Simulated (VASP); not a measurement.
# I (Cmce) in VASP: notebook, part 2 of 2

VASP 6.6.1.

**3. Relaxation of cell and atoms, PBE**

This run uses another cell than the first one, of 42.63 Å³/atom.

INCAR

```
PREC     = Accurate       # precision mode
ENCUT    = 600            # plane-wave cutoff, eV
EDIFF    = 1E-6           # SCF threshold, eV
ISMEAR   = 0              # smearing method
SIGMA    = 0.01           # smearing width, eV
LREAL    = False          # projectors in reciprocal space
LASPH    = True           # aspherical terms in the spheres
NELM     = 80             # most SCF steps
ALGO     = Normal         # electronic algorithm
ISIF     = 3              # what is computed and relaxed
LWAVE    = False          # write WAVECAR
LCHARG   = False          # write CHGCAR
GGA      = PE             # functional
IBRION   = 2              # ionic algorithm
NSW      = 80             # ionic steps
EDIFFG   = -0.01          # ionic threshold
```

KPOINTS

```
regular mesh
0
Gamma
  6 6 2
```

POSCAR

```
I
1.0
    4.3531140000      0.0000000000      0.0000000000
    1.7177032210      3.9998871411      0.0000000000
    0.0000000000      0.0000000000      9.7934400000
I
4
Direct
    0.8507000000      0.1493000000      0.8844000000
    0.3507000000      0.6493000000      0.6156000000
    0.1493000000      0.8507000000      0.1156000000
    0.6493000000      0.3507000000      0.3844000000
```

Potentials or basis: VASP PAW PBE potentials, release 64 (I).

Launch:

```sh
> cat potpaw_PBE.64/I/POTCAR > POTCAR
> mpirun -np 1 vasp_std > vasp.out
```

OUTCAR:

```text
PREC = Accurate
   ENCUT = 600
   EDIFF = 1E-6
   ISMEAR = 0
   LREAL = False
   LASPH = True
   NELM = 80
   ISIF = 3
   GGA = PE
   IBRION = 2
   NSW = 80
   EDIFFG = -0.01

 ion  position               nearest neighbor table
   1  0.851  0.149  0.884-   3 2.68   2 3.56   2 3.56
   2  0.351  0.649  0.616-   4 2.68   1 3.56   1 3.56
   3  0.149  0.851  0.116-   1 2.68   4 3.56   4 3.56
   4  0.649  0.351  0.384-   2 2.68   3 3.56   3 3.56

  LATTYP: Found a base centered orthorhombic cell.
 ALAT       =     4.7900404086
 B/A-ratio  =     1.5177471281
 C/A-ratio  =     2.0445422511

  Lattice vectors:

 A1 = (  -1.7177032210,  -3.9998871411,   0.0000000000)
 A2 = (   4.3531140000,   0.0000000000,   0.0000000000)
 A3 = (   0.0000000000,   0.0000000000,   9.7934400000)

Analysis of symmetry for initial positions (statically):
=====================================================================
 Subroutine PRICEL returns:
 Original cell was already a primitive cell.

 Routine SETGRP: Setting up the symmetry group for a
 base centered orthorhombic supercell.

 Subroutine GETGRP returns: Found  8 space group operations
[... 280 lines left out ...]
  free  energy   TOTEN  =        -5.9607086935 eV

  energy  without entropy=       -5.9607086935  energy(sigma->0) =       -5.96070869

[... ionic steps 4 to 15 ...]

--------------------------------------- Ionic step       16  -------------------------------------------

 number of electron      27.9999999 magnetization

------------------------ aborting loop because EDIFF is reached ----------------------------------------
[... 71 lines left out ...]
--------------------------------------- Ionic step       18  -------------------------------------------

 number of electron      27.9999999 magnetization

 Free energy of the ion-electron system (eV)
  ---------------------------------------------------
  ext. energy  EPLUGINS =         0.00000000
  ---------------------------------------------------
  free energy    TOTEN  =        -6.08538426 eV

  energy without entropy =       -6.08538426  energy(sigma->0) =       -6.08538426

 E-fermi :   1.1255     XC(G=0):  -7.0988

 val. band max:        1.0213088947   @ k =   0.0000   0.0000   0.0000
 cond. band min:       2.1038111309   @ k =   0.5000   0.5000   0.0000
 fundamental gap:      1.0825022361
 Fermi energy:         1.1254813063

 k-point     1 :       0.0000    0.0000    0.0000
  band No.  band energies     occupation
      1     -12.1864      2.00000
      2     -11.5486      2.00000
      3     -10.6460      2.00000
      4      -9.5385      2.00000
      5      -3.2293      2.00000
      6      -1.9874      2.00000
[... 481 lines left out ...]
      5      -2.8385      2.00000
      6      -2.8385      2.00000
[... 10 lines left out ...]
     17       7.5691      0.00000
     18       7.5691      0.00000

 [... further k-points ...]

------------------------ aborting loop because EDIFF is reached ----------------------------------------

  FORCE on cell =-STRESS in cart. coord.  units (eV):
  Direction    XX          YY          ZZ          XY          YZ          ZX
  --------------------------------------------------------------------------------------
  -------------------------------------------------------------------------------------
  Total        0.0000917     -0.0140283     -0.0011383      0.0164401      0.0000000     -0.0000000
  in kB        0.0007134     -0.1091932     -0.0088600      0.1279657      0.0000000     -0.0000000
  external PRESSURE =      -0.0391132 kB  Pullay stress =       0.0000000 kB
[... 19 lines left out ...]
  FREE ENERGIE OF THE ION-ELECTRON SYSTEM (eV)
  ---------------------------------------------------
  free  energy   TOTEN  =        -6.0853842623 eV

  energy  without entropy=       -6.0853842623  energy(sigma->0) =       -6.08538426

 reached required accuracy - stopping structural energy minimisation
```

OSZICAR:

```text
N       E                     dE             d eps       ncg     rms          rms(c)
DAV:   1     0.173652636416E+03    0.17365E+03   -0.11300E+04   936   0.139E+03
[... 185 lines left out ...]
DAV:   6    -0.608529333571E+01   -0.26188E-06   -0.10486E-06   520   0.611E-03
  17 F= -.60852933E+01 E0= -.60852933E+01  d E =-.648322E-04
       N       E                     dE             d eps       ncg     rms          rms(c)
DAV:   1    -0.608552010696E+01   -0.22703E-03   -0.16871E-02   942   0.624E-01    0.705E-02
DAV:   2    -0.608543225303E+01    0.87854E-04   -0.34876E-04  1034   0.121E-01    0.388E-02
DAV:   3    -0.608538360078E+01    0.48652E-04   -0.98715E-05   998   0.508E-02    0.983E-03
DAV:   4    -0.608538426230E+01   -0.66152E-06   -0.95286E-06  1048   0.164E-02
  18 F= -.60853843E+01 E0= -.60853843E+01  d E =-.909266E-04
```

CONTCAR:

```text
I
   1.00000000000000
     5.0550066055546932    0.5534755980375575    0.0000000000000000
     2.5032289657565965    4.4264287823012491   -0.0000000000000000
    -0.0000000000000000    0.0000000000000000    9.8062935528765767
  I
     4
Direct
     0.8408570615762178    0.1591429384237827    0.8781228179449800
     0.3408570615762176    0.6591429384237827    0.6218771820550200
     0.1591429384237824    0.8408570615762173    0.1218771820550198
     0.6591429384237822    0.3408570615762173    0.3781228179449800

  0.00000000E+00  0.00000000E+00  0.00000000E+00
  0.00000000E+00  0.00000000E+00  0.00000000E+00
  0.00000000E+00  0.00000000E+00  0.00000000E+00
  0.00000000E+00  0.00000000E+00  0.00000000E+00
```

It took 25 min on 1 thread of Oxide Virtual Turin-like, shared host; peak memory 0.33 GiB.

What came out:

* Free energy: -6.0854 eV
* Relaxed volume: 51.46 Å³/atom
* Relaxed cell: a = 5.085 Å, b = 5.085 Å, c = 9.806 Å, α = 90.00°, β = 90.00°, γ = 54.26°
* Space group after relaxing (to 0.1 Å): Cmce (No. 64)
* Energy gained by relaxing: 50.1 meV/atom
* Ionic steps: 18
* Pressure after relaxing: 0.0 GPa
* Largest force after relaxing: 0.009 eV/Å
* Band gap on the k mesh: 1.08 eV (least direct gap 1.10 eV)

Forces in eV/Å, atoms in the order of the input:
```
I    0.004 -0.006  0.004
I    0.004 -0.006 -0.004
I   -0.004  0.006 -0.004
I   -0.004  0.006  0.004
```

Step by step:
```
step  energy change (eV)  largest force (eV/Å)  pressure (GPa)  volume (Å³)
   1              0.0000                0.8398            1.76       170.52
   2             -0.0402                0.2874           -1.03       182.31
   3             -0.0758                0.1346           -0.04       177.17
   4             -0.1039                0.1152           -0.02       178.31
   5             -0.1579                0.0581            0.20       181.49
   6             -0.1029                0.3479            1.31       186.77
   7             -0.1667                0.0857            0.42       183.01
   8             -0.1725                0.1952           -0.28       189.68
   9             -0.1740                0.1363           -0.07       187.52
  10             -0.1849                0.1011           -0.08       191.47
  11             -0.1983                0.0112           -0.05       201.18
  12             -0.1995                0.0221           -0.03       204.50
  13             -0.1996                0.0332           -0.03       205.64
  14             -0.2002                0.0135            0.02       205.57
  15             -0.2003                0.0055            0.03       205.55
  16             -0.1999                0.0545           -0.11       206.50
  17             -0.2004                0.0113           -0.01       205.79
  18             -0.2005                0.0085            0.00       205.84
```

Final structure:
```
I
1.0
     5.05501    0.55348    0.00000
     2.50323    4.42643    0.00000
     0.00000    0.00000    9.80629
I
4
Direct
  0.84086 0.15914 0.87812
  0.34086 0.65914 0.62188
  0.15914 0.84086 0.12188
  0.65914 0.34086 0.37812
```

Caveat: the volume moved by over 15 % at a fixed basis, so the end points are rough; this functional lacks dispersion, which holds the molecules together, so the pressure and a relaxed volume are unreliable; spin-orbit coupling is left out, which moves the levels of the heavy elements.

**4. Relaxation of cell and atoms, PBE+D4**

This run uses another cell than the first one, of 42.63 Å³/atom.

INCAR

```
SYSTEM = I
  ALGO = Normal
  EDIFF = 1E-7
  EDIFFG = -0.01
  ENCUT = 600
  GGA = PE
  IBRION = 2
  ISIF = 3
  ISMEAR = 0
  IVDW = 13
  LASPH = .True.
  LCHARG = .False.
  LREAL = .False.
  LWAVE = .False.
  NELM = 60
  NSW = 80
  PREC = Accurate
  SIGMA = 0.01
```

KPOINTS

```
k-points
0
Gamma
  6 6 2
  0 0 0
```

POSCAR is that of step 3.

Potentials or basis: VASP PAW PBE potentials, release 64 (I).

Launch:

```sh
> cat potpaw_PBE.64/I/POTCAR > POTCAR
> mpirun -np 1 vasp_std > vasp.out
```

OUTCAR:

```text
SYSTEM = I
   EDIFF = 1E-7
   EDIFFG = -0.01
   ENCUT = 600
   GGA = PE
   IBRION = 2
   ISIF = 3
   ISMEAR = 0
   IVDW = 13
   LASPH = .True.
   LREAL = .False.
   NELM = 60
   NSW = 80
   PREC = Accurate

 ion  position               nearest neighbor table
   1  0.851  0.149  0.884-   3 2.68   2 3.56   2 3.56
   2  0.351  0.649  0.616-   4 2.68   1 3.56   1 3.56
   3  0.149  0.851  0.116-   1 2.68   4 3.56   4 3.56
   4  0.649  0.351  0.384-   2 2.68   3 3.56   3 3.56

  LATTYP: Found a base centered orthorhombic cell.
 ALAT       =     4.7900404086
 B/A-ratio  =     1.5177471281
 C/A-ratio  =     2.0445422511

  Lattice vectors:

 A1 = (  -1.7177032210,  -3.9998871411,   0.0000000000)
 A2 = (   4.3531140000,   0.0000000000,   0.0000000000)
 A3 = (   0.0000000000,   0.0000000000,   9.7934400000)

Analysis of symmetry for initial positions (statically):
=====================================================================
 Subroutine PRICEL returns:
 Original cell was already a primitive cell.

 Routine SETGRP: Setting up the symmetry group for a
 base centered orthorhombic supercell.

 Subroutine GETGRP returns: Found  8 space group operations
 (whereof  4 operations were pure point group operations)
 out of a pool of  8 trial point group operations.

The static configuration has the point symmetry C_2h.
[... 165 lines left out ...]
  ---------------------------------------------------
  free energy    TOTEN  =        -5.88492330 eV

  energy without entropy =       -5.88492330  energy(sigma->0) =       -5.88492330

------------------------ aborting loop because EDIFF is reached ----------------------------------------

  DFT-D4 for vdW energy calculation

  Edisp (eV):   -1.33627
[... 111 lines left out ...]
  FREE ENERGIE OF THE ION-ELECTRON SYSTEM (eV)
  ---------------------------------------------------
  free  energy   TOTEN  =        -7.2801367276 eV

  energy  without entropy=       -7.2801367276  energy(sigma->0) =       -7.28013673

[... ionic steps 4 to 17 ...]

--------------------------------------- Ionic step       18  -------------------------------------------

 number of electron      27.9999998 magnetization

------------------------ aborting loop because EDIFF is reached ----------------------------------------
[... 79 lines left out ...]
--------------------------------------- Ionic step       20  -------------------------------------------

 number of electron      27.9999998 magnetization

 Free energy of the ion-electron system (eV)
  ---------------------------------------------------
  ext. energy  EPLUGINS =         0.00000000
  ---------------------------------------------------
  free energy    TOTEN  =        -5.93243419 eV

  energy without entropy =       -5.93243419  energy(sigma->0) =       -5.93243419

 E-fermi :   3.3947     XC(G=0):  -8.3847

 val. band max:        3.3492151291   @ k =   0.5000   0.0000   0.5000
 cond. band min:       4.2635619765   @ k =   0.5000   0.3333   0.0000
 fundamental gap:      0.9143468474
 Fermi energy:         3.3946785215

 k-point     1 :       0.0000    0.0000    0.0000
  band No.  band energies     occupation
      1     -10.3400      2.00000
      2      -9.5362      2.00000
      3      -8.7841      2.00000
      4      -7.3595      2.00000
      5      -1.3355      2.00000
      6       0.3084      2.00000
[... 481 lines left out ...]
      5      -0.8185      2.00000
      6      -0.8185      2.00000
[... 10 lines left out ...]
     17       9.4399      0.00000
     18       9.4399      0.00000

 [... further k-points ...]

------------------------ aborting loop because EDIFF is reached ----------------------------------------

  DFT-D4 for vdW energy calculation

  Edisp (eV):   -1.45286
[... 27 lines left out ...]
  FREE ENERGIE OF THE ION-ELECTRON SYSTEM (eV)
  ---------------------------------------------------
  free  energy   TOTEN  =        -7.3852932793 eV

  energy  without entropy=       -7.3852932793  energy(sigma->0) =       -7.38529328

 reached required accuracy - stopping structural energy minimisation
```

Run time: 27 min. Hardware: 1 thread of Oxide Virtual Turin-like, shared host; peak memory 0.33 GiB.

Results:

- Free energy: -7.3853 eV
- Relaxed volume: 39.50 Å³/atom
- Relaxed cell: a = 4.281 Å, b = 4.281 Å, c = 9.665 Å, α = 90.00°, β = 90.00°, γ = 63.13°
- Space group after relaxing (to 0.1 Å): Cmce (No. 64)
- Energy gained by relaxing: 41.0 meV/atom
- Ionic steps: 20
- Pressure after relaxing: 0.0 GPa
- Largest force after relaxing: 0.006 eV/Å
- Band gap on the k mesh: 0.91 eV (least direct gap 1.15 eV)
- Dispersion energy per atom: -0.363 eV

Forces on the atoms (eV/Å):
```
I    0.001 -0.002  0.006
I    0.001 -0.002 -0.006
I   -0.001  0.002 -0.006
I   -0.001  0.002  0.006
```

Step by step:
```tsv
step	energy change (eV)	largest force (eV/Å)	pressure (GPa)	volume (Å³)
1	0.0000	0.8529	0.35	170.52
2	-0.0527	0.0604	-1.45	172.81
3	-0.0589	0.1818	-1.05	172.22
4	-0.1140	0.1428	-0.66	166.50
5	-0.1455	0.1291	0.12	159.32
6	-0.1456	0.1321	0.16	159.02
7	-0.1501	0.1231	-0.05	158.83
8	-0.1506	0.1504	-0.16	158.72
9	-0.1545	0.1384	-0.06	158.02
10	-0.1598	0.0973	0.26	155.89
11	-0.1626	0.0654	0.04	156.76
12	-0.1628	0.0589	-0.04	157.09
13	-0.1635	0.0013	0.07	157.07
14	-0.1635	0.0020	0.07	157.07
15	-0.1637	0.0063	0.01	157.48
16	-0.1638	0.0124	-0.05	157.91
17	-0.1639	0.0169	-0.02	158.02
18	-0.1639	0.0210	-0.01	158.07
19	-0.1640	0.0128	-0.01	158.05
20	-0.1641	0.0061	-0.02	158.01
```

Final structure:
```cif
data_structure
_symmetry_space_group_name_H-M 'P 1'
_symmetry_Int_Tables_number 1
_cell_length_a 4.2810
_cell_length_b 4.2810
_cell_length_c 9.6654
_cell_angle_alpha 90.000
_cell_angle_beta 90.000
_cell_angle_gamma 63.129
_cell_volume 158.01
loop_
_atom_site_label
_atom_site_type_symbol
_atom_site_fract_x
_atom_site_fract_y
_atom_site_fract_z
_atom_site_occupancy
I1 I 0.83042 0.16958 0.87766 1
I2 I 0.33042 0.66958 0.62234 1
I3 I 0.16958 0.83042 0.12234 1
I4 I 0.66958 0.33042 0.37766 1
```

Caveat: spin-orbit coupling is left out, which moves the levels of the heavy elements. As with any semilocal functional, this PBE gap is likely too small.

**5. Relaxation of cell and atoms, LDA**

This run uses another cell than the first one, of 42.63 Å³/atom.

INCAR

```
  PREC = Accurate
  ENCUT = 600
  EDIFF = 1E-7
  ISMEAR = 0
  SIGMA = 0.01
  LREAL = F
  LASPH = T
  NELM = 80
  ALGO = Normal
  ISIF = 3
  LWAVE = F
  LCHARG = F
  IBRION = 2
  NSW = 80
  EDIFFG = -0.01
```

KPOINTS

```
regular mesh
0
Gamma
  6 6 2
```

POSCAR is that of step 4.

Potentials or basis: VASP PAW LDA potentials, release 64 (I).

Launch:

```sh
> cat potpaw_LDA.64/I/POTCAR > POTCAR
> mpirun -np 1 vasp_std > vasp.out
```

It took 18 min on 1 thread of Oxide Virtual Turin-like, shared host; peak memory 0.27 GiB.

It converged, with:

| Item | Value |
| --- | --- |
| Free energy | -8.0867 eV |
| Relaxed volume | 37.01 Å³/atom |
| Relaxed cell | a = 4.177 Å, b = 4.177 Å, c = 9.592 Å, α = 90.00°, β = 90.00°, γ = 62.20° |
| Space group after relaxing (to 0.1 Å) | Cmce (No. 64) |
| Energy gained by relaxing | 72.3 meV/atom |
| Ionic steps | 14 |
| Pressure after relaxing | 0.0 GPa |
| Largest force after relaxing | 0.004 eV/Å |
| Band gap on the k mesh | 0.75 eV (least direct gap 1.02 eV) |

Forces on the atoms (eV/Å):
```
I   -0.002  0.003  0.000
I   -0.002  0.003  0.000
I    0.002 -0.003  0.000
I    0.002 -0.003  0.000
```

Step by step:
```csv
step,energy change (eV),largest force (eV/Å),pressure (GPa),volume (Å³)
1,0.0000,0.7222,-0.88,170.52
2,-0.1199,0.4044,-1.16,164.78
3,-0.2352,0.3665,-0.58,150.15
4,-0.2400,0.2004,-0.88,153.14
5,-0.2287,0.3022,1.58,144.56
6,-0.2554,0.1921,0.09,149.34
7,-0.2664,0.1509,0.11,148.75
8,-0.2814,0.1567,0.24,146.95
9,-0.2816,0.0515,-0.57,148.75
10,-0.2847,0.0496,-0.18,147.85
11,-0.2888,0.0210,0.04,147.29
12,-0.2888,0.0234,0.05,147.26
13,-0.2892,0.0122,0.01,147.66
14,-0.2893,0.0037,-0.02,148.02
```

Final structure:
```cif
data_structure
_symmetry_space_group_name_H-M 'P 1'
_symmetry_Int_Tables_number 1
_cell_length_a 4.1769
_cell_length_b 4.1769
_cell_length_c 9.5915
_cell_angle_alpha 90.000
_cell_angle_beta 90.000
_cell_angle_gamma 62.196
_cell_volume 148.02
loop_
_atom_site_label
_atom_site_type_symbol
_atom_site_fract_x
_atom_site_fract_y
_atom_site_fract_z
_atom_site_occupancy
I1 I 0.82523 0.17477 0.87704 1
I2 I 0.32523 0.67477 0.62296 1
I3 I 0.17477 0.82523 0.12296 1
I4 I 0.67477 0.32523 0.37704 1
```

Levels at points of the mesh, in eV from the valence-band top:
| k point | band 11 | band 12 | band 13 | band 14 | band 15 | band 16 | band 17 | band 18 |
| --- | --- | --- | --- | --- | --- | --- | --- | --- |
| (0.00, 0.00, 0.00) | -0.94 | -0.92 | -0.42 | 0.00 | 1.07 | 1.98 | 4.39 | 4.97 |
| (0.50, 0.00, 0.00) | -1.75 | -1.75 | -0.99 | -0.99 | 2.20 | 2.20 | 4.76 | 4.76 |
| (0.50, 0.50, 0.00) | -1.91 | -1.78 | -1.28 | -0.71 | 0.80 | 1.60 | 4.17 | 5.22 |
| (0.00, 0.00, 0.50) | -0.76 | -0.76 | -0.16 | -0.16 | 1.16 | 1.16 | 5.24 | 5.24 |
| (0.50, 0.00, 0.50) | -1.23 | -1.23 | -0.06 | -0.06 | 1.04 | 1.04 | 5.25 | 5.25 |
| (0.50, 0.50, 0.50) | -1.60 | -1.60 | -1.21 | -1.21 | 0.87 | 0.87 | 5.21 | 5.21 |

Caveat: spin-orbit coupling is left out, which moves the levels of the heavy elements.

**6. The runs side by side**

```tsv
task	level	potentials or basis	cell	cutoff (eV)	gap on the mesh (eV)	pressure (GPa)	relaxed volume (Å³/atom)	largest force (eV/Å)
single point	PBE	VASP PAW PBE potentials, release 64 (I)	a = 5.057, b = 5.057, c = 9.833 Å, angles 90.0, 90.0, 54.5°, 4 atoms, atomic positions A	520	1.06	0.0	-	0.02
relaxation of cell and atoms	PBE	VASP PAW PBE potentials, release 64 (I)	relaxed from a = 4.353, b = 4.353, c = 9.793 Å, angles 90.0, 90.0, 66.8°, 4 atoms, atomic positions B	600	1.08	0.0	51.46	0.01
relaxation of cell and atoms	PBE+D4	VASP PAW PBE potentials, release 64 (I)	relaxed from a = 4.353, b = 4.353, c = 9.793 Å, angles 90.0, 90.0, 66.8°, 4 atoms, atomic positions B	600	0.91	0.0	39.50	0.01
relaxation of cell and atoms	LDA	VASP PAW LDA potentials, release 64 (I)	relaxed from a = 4.353, b = 4.353, c = 9.793 Å, angles 90.0, 90.0, 66.8°, 4 atoms, atomic positions B	600	0.75	0.0	37.01	-
```

Alike in all rows: no spin polarisation; k mesh 6 × 6 × 2; smearing gaussian 0.01 eV.

Caveats: spin-orbit coupling is left out, which moves the levels of the heavy elements; the volume moved by over 15 % at a fixed basis, so the end points are rough (at least some runs); this functional lacks dispersion, which holds the molecules together, so the pressure and a relaxed volume are unreliable (at least some runs).

Total energies depend on the potentials used, so only differences within one code and one set of settings carry meaning.
